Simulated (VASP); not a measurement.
Write the native input for VASP 6.6.1 that does the following.

| Property | Result |
| --- | --- |
| Task | relaxation of shape and atoms at fixed volume |
| Functional | PBEsol |
| Potentials or basis | VASP PAW PBE potentials, release 64 (Cu, At) |
| Cutoff | 600 eV |
| k mesh | 8 × 8 × 6 |
| Occupations | gaussian, width 0.05 eV |
| Spin | no spin polarisation |
| Dipole correction | no |
| Further INCAR settings | ALGO = Fast; EDIFF = 1e-06; IBRION = 2; EDIFFG = -0.01; NSW = 60; ISIF = 4 |

The structure of CuAt lies in POSCAR:

```
CuAt
1.0
    4.3464098184      0.0000000000      0.0000000000
   -2.1732049092      3.7641013180      0.0000000000
    0.0000000000      0.0000000000      7.1264954328
Cu At
2 2
Direct
    0.3333333333      0.6666666667      0.0049142987
    0.6666666667      0.3333333333      0.5049142987
    0.3333333333      0.6666666667      0.3800857013
    0.6666666667      0.3333333333      0.8800857013
```

These files were run (other wordings do the same):

INCAR

```
SYSTEM = CuAt
PREC = Accurate ; ENCUT = 600
EDIFF = 1E-6 ; ISMEAR = 0
SIGMA = 0.05 ; LREAL = .FALSE.
LASPH = .TRUE. ; NELM = 80
ALGO = Fast ; ISIF = 4
LWAVE = .FALSE. ; LCHARG = .FALSE.
GGA = PS ; IBRION = 2
NSW = 60 ; EDIFFG = -0.01
```

KPOINTS

```
Automatic mesh
0
G
  8 8 6
  0 0 0
```

Potentials or basis: VASP PAW PBE potentials, release 64 (Cu, At).

Run with:

```sh
$ cat potpaw_PBE.64/Cu/POTCAR potpaw_PBE.64/At/POTCAR > POTCAR
$ mpirun -np 1 vasp_std > vasp.out
```

Results of the run:

| Item | Value |
| --- | --- |
| Energy gained by relaxing | 0.1 meV/atom |
| Ionic steps | 5 |
| Pressure after relaxing | 0.1 GPa |
| Largest force after relaxing | 0.004 eV/Å |

Caveat: the PAW data sets were made with another functional, which shifts forces and pressure a little.

Run time: 7.2 min on 1 thread of Intel(R) Xeon(R) Platinum 8488C (Sapphire Rapids), on a shared host, peak memory 0.35 GiB.
